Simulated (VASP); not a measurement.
A run of VASP 6.6.1 is set up as follows.

INCAR

```
PREC = Accurate ; ENCUT = 600
EDIFF = 1E-6 ; ISMEAR = 0
SIGMA = 0.01 ; LREAL = False
LASPH = True ; NELM = 120
ALGO = Normal ; ISIF = 2
LWAVE = False ; LCHARG = True
LELF = True ; LVHAR = True
NBANDS = 16 ; GGA_COMPAT = False
```

Contents of KPOINTS:

```
regular mesh
0
Gamma
  6 6 2
```

Contents of POSCAR:

```
C
1.0
    2.5031953710      0.0000000000      0.0000000000
   -1.2515976855      2.1678307819      0.0000000000
    0.0000000000      0.0000000000      4.1688692747
C
4
Direct
    0.3333333333      0.6666666667      0.0002313176
    0.6666666667      0.3333333333      0.5002313176
    0.3333333333      0.6666666667      0.3747686824
    0.6666666667      0.3333333333      0.8747686824
```

Potentials or basis: VASP PAW LDA potentials, release 64 (C).

Launch:

```bash
$ cat potpaw_LDA.64/C/POTCAR > POTCAR
$ mpirun -np 1 vasp_std > vasp.out
```

Estimate the pressure.

-9.5 GPa.

What does it give for the band gap on the k mesh?

3.10 eV (least direct gap 4.94 eV).

What does it give for the largest force?

0.082 eV/Å.

Forces on the atoms (eV/Å):
```
C    0.000  0.000 -0.082
C    0.000  0.000 -0.082
C    0.000  0.000  0.082
C    0.000  0.000  0.082
```

Caveat: the k points lie up to 0.75 Å⁻¹ apart. A k mesh can miss the band edges.

The LDA single point behind this (4 atoms in its input) took 8 s of wall time on one MPI rank of AMD EPYC 7R43 (Zen 3). The host was shared with other jobs, which can slow a run.
